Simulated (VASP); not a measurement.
Here is a VASP 6.6.1 calculation.

The input INCAR:

```
SYSTEM = TiTe
  PREC = Accurate
  ENCUT = 500
  EDIFF = 1E-6
  ISMEAR = -1
  SIGMA = 0.05
  LREAL = .False.
  LASPH = .True.
  NELM = 200
  ALGO = Normal
  ISIF = 2
  LWAVE = .False.
  LCHARG = .True.
  LMAXMIX = 4
  LDAU = .True.
  LDAUTYPE = 2
  LDAUL = 2 -1
  LDAUU = 8 0
  LDAUJ = 0 0
  LDAUPRINT = 1
  LELF = .True.
  LVHAR = .True.
  NBANDS = 16
  GGA_COMPAT = .False.
```

Contents of KPOINTS:

```
Automatic mesh
0
Gamma
  7 7 7
  0 0 0
```

File POSCAR:

```
TiTe
1.0
    3.6310931200      0.0000000000      0.0000000000
    0.0000000000      3.6310931200      0.0000000000
    0.0000000000      0.0000000000      3.6310931200
Ti Te
1 1
Direct
    0.0000000000      0.0000000000      0.0000000000
    0.5000000000      0.5000000000      0.5000000000
```

Potentials or basis: VASP PAW LDA potentials, release 64 (Ti_sv, Te).

The run is started by

```sh
$ cat potpaw_LDA.64/Ti_sv/POTCAR potpaw_LDA.64/Te/POTCAR > POTCAR
$ mpirun -np 1 vasp_std > vasp.out
```

Problem. Estimate the band gap on the k mesh.

Solution. Zero (bands 9 and 10 overlap by 1.72 eV).

Problem. What does it give for the pressure?

Solution. -10.4 GPa.

Eigenvalues of the final occupation matrices:
```csv
site,spin,trace,eigenvalues
site 1 d,1,0.82,0.07 0.07 0.07 0.31 0.31
site 1 d,2,0.82,0.07 0.07 0.07 0.31 0.31
```

Caveat: the cell stands under tension; spin-orbit coupling is left out, which moves the levels of the heavy elements; U without spin polarisation on a metal has little footing; the U is typed as a test and isn't derived for this compound.

The LDA+U single point behind this (2 atoms in its input) needed 8.2 s of wall time on one MPI rank of Intel Xeon 8481C. The host was shared, so the time is rough.
